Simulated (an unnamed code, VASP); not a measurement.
**BN in VASP and in the unnamed code**

File INCAR:

```
PREC     = Accurate       # precision mode
ENCUT    = 600            # plane-wave cutoff, eV
EDIFF    = 1E-6           # SCF threshold, eV
ISMEAR   = 0              # smearing method
SIGMA    = 0.02           # smearing width, eV
LREAL    = False          # projectors in reciprocal space
LASPH    = True           # aspherical terms in the spheres
NELM     = 120            # most SCF steps
ALGO     = Normal         # electronic algorithm
ISIF     = 2              # what is computed and relaxed
LWAVE    = False          # write WAVECAR
LCHARG   = True           # write CHGCAR
LELF     = True           # ELF
LVHAR    = True         
NBANDS   = 11             # bands
GGA_COMPAT= False
```

The input KPOINTS:

```
regular mesh
0
Gamma
  12 12 12
```

POSCAR

```
BN
1.0
    0.0000000000      1.7899407191      1.7899407191
    1.7899407191      0.0000000000      1.7899407191
    1.7899407191      1.7899407191      0.0000000000
B N
1 1
Direct
    0.0000000000      0.0000000000      0.0000000000
    0.2500000000      0.2500000000      0.2500000000
```

Input for the unnamed code:

```yaml
crystal:
  lattice:
    - [0.0, 1.7899407191, 1.7899407191]
    - [1.7899407191, 0.0, 1.7899407191]
    - [1.7899407191, 1.7899407191, 0.0]
  atoms:
    - { symbol: B, position: [0.0, 0.0, 0.0] }
    - { symbol: "N", position: [0.25, 0.25, 0.25] }
basis:
  ecutwfc: 420
kpoints:
  mp_grid: { grid: [12, 12, 12] }
  band_path:
    path:
      - [[0.0, 0.0, 0.0], [-0.5, -0.5, 0.0], [-0.375, -0.375, 0.25]]
      - [[-0.375, 0.0, 0.375], [0.0, 0.0, 0.0], [0.0, 0.0, 0.5], [-0.5, -0.25, 0.25], [-0.5, -0.5, 0.0]]
    npoints: 10
hamiltonian:
  xc: lda
  pseudopotentials: { kind: paw, paw: { folder: soft_1 } }
scf:
  occupations: { method: gaussian, width: 0.02 }
  n_extra_bands: 7
output:
  forces: true
  stress: true
  eigenvalues: true
```

Alike in both runs: task single point; functional LDA; k mesh 12 × 12 × 12; occupations gaussian, width 0.02 eV; no spin polarisation.

|  | VASP | unnamed code |
| --- | --- | --- |
| version | VASP 6.6.1 | unnamed code |
| potentials or method | VASP PAW LDA potentials, release 64 (B, N), cutoff 600 eV | scalar-relativistic, plane waves, PAW |
| valence electrons in the cell | 8 | 8 |

The unnamed code gave:

- gap on the k mesh at the Fermi level (eV): 4.39
- least direct gap on the mesh (eV): 8.83
- pressure (GPa): 0.0

Q: Estimate VASP's values.

A: gap on the k mesh at the Fermi level (eV): 4.38; least direct gap on the mesh (eV): 8.82; pressure (GPa): 1.0.

LDA's correlation is that of Perdew and Zunger in VASP and of Perdew and Wang (1992) in the unnamed code.

Time and hardware:

- unnamed code: 0.52 s of wall time on 2 threads of an Intel Xeon 6975P-C (Granite Rapids), started by `dft run input.yaml --threads 2 --pin off --max-ram 6144MiB --backend cpu --events-out ev --progress --plain --runs-dir out`.

Each time is that of a single run on a shared host, so it is rough. A run may also have computed things that aren't shown. The unnamed code was a development build.
